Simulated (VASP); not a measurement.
The system is CdI2.

```
I Cd
1.0
     4.32724    0.00000    0.00000
    -2.16362    3.74750    0.00000
     0.00000    0.00000    6.99352
I Cd
2 1
Direct
  0.66667 0.33333 0.75080
  0.33333 0.66667 0.24920
  0.00000 0.00000 0.00000
```

This cell differs from its parent crystal: volume scaled by 1.06.

Base run:

```yaml
Program: VASP 6.6.1
Functional: PBEsol
Potentials_or_basis: VASP PAW PBE potentials, release 64 (I, Cd)
Cutoff: 500 eV
k_mesh: 7 × 7 × 4
Occupations: fermi-dirac, width 0.05 eV
Spin: no spin polarisation
```

Its results: band gap on the k mesh 2.19 eV, indirect (least direct gap 2.29 eV); pressure -2.0 GPa; largest force 0.361 eV/Å.

Question: The run is repeated on the same cell with these changes: functional from PBEsol to PBE. What comes out?

Answer: Band gap on the k mesh 2.29 eV, indirect (least direct gap 2.40 eV); pressure 0.0 GPa; largest force 0.158 eV/Å.

PBE binds less tightly than PBEsol, so the same cell stands under more pressure.

Caveats: spin-orbit coupling is left out, which moves the levels of the heavy elements; this functional lacks dispersion, which binds the layers, so the pressure and a relaxed spacing across them are unreliable; the PAW data sets were made with another functional, which shifts forces and pressure a little (some runs).

A k mesh can miss the band edges.

Wall time of the runs with 3 atoms in the input: PBE single point, 18 s on one MPI rank of Intel Xeon 6975P-C (Granite Rapids); PBEsol single point, 38 s on one MPI rank of Intel Xeon Platinum 8259CL (Skylake/Cascade Lake). Launch command: `mpirun -np 1 vasp_std > vasp.out`. Each time covers all that its run computed. The hosts were shared with other jobs, which can slow a run.
